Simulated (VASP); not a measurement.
MnHg:

```
Mn Hg
1.0
     3.25880    0.00000    0.00000
     0.00000    3.25880    0.00000
     0.00000    0.00000    3.25880
Mn Hg
1 1
Direct
  0.50000 0.50000 0.50000
  0.00000 0.00000 0.00000
```

Base run:

| Item | Value |
| --- | --- |
| Program | VASP 6.6.1 |
| Functional | PBE |
| Potentials or basis | VASP PAW PBE potentials, release 64 (Mn_pv, Hg) |
| Cutoff | 520 eV |
| k mesh | 10 × 10 × 10 |
| Occupations | tetrahedron |
| Spin | no spin polarisation |

Its results: band gap on the k mesh zero (an odd number of electrons rules out a gap without spin polarisation); pressure -10.7 GPa.

Q: The run is repeated on the same cell with these changes: occupations from tetrahedron to fermi-dirac, width 0.1 eV; further incar settings from ALGO = Normal; EDIFF = 1e-07; NBANDS = 20 to ALGO = Normal; EDIFF = 1e-06; NBANDS = 20. What comes out?

A: Band gap on the k mesh zero (an odd number of electrons rules out a gap without spin polarisation); pressure -10.2 GPa.

Caveats: the cell stands under tension; spin-orbit coupling is left out, which moves the levels of the heavy elements; the run has no spin polarisation; tetrahedron occupations give inexact forces and stress in metals (at least some runs).

Of two timed runs behind this (PBE single point; inputs of 2 atoms), the shorter needed 22 s of wall time and the longer 28 s, on one MPI rank of Intel Xeon 8259CL. Launch command: `mpirun -np 1 vasp_std > vasp.out`. The hosts were shared with other jobs.
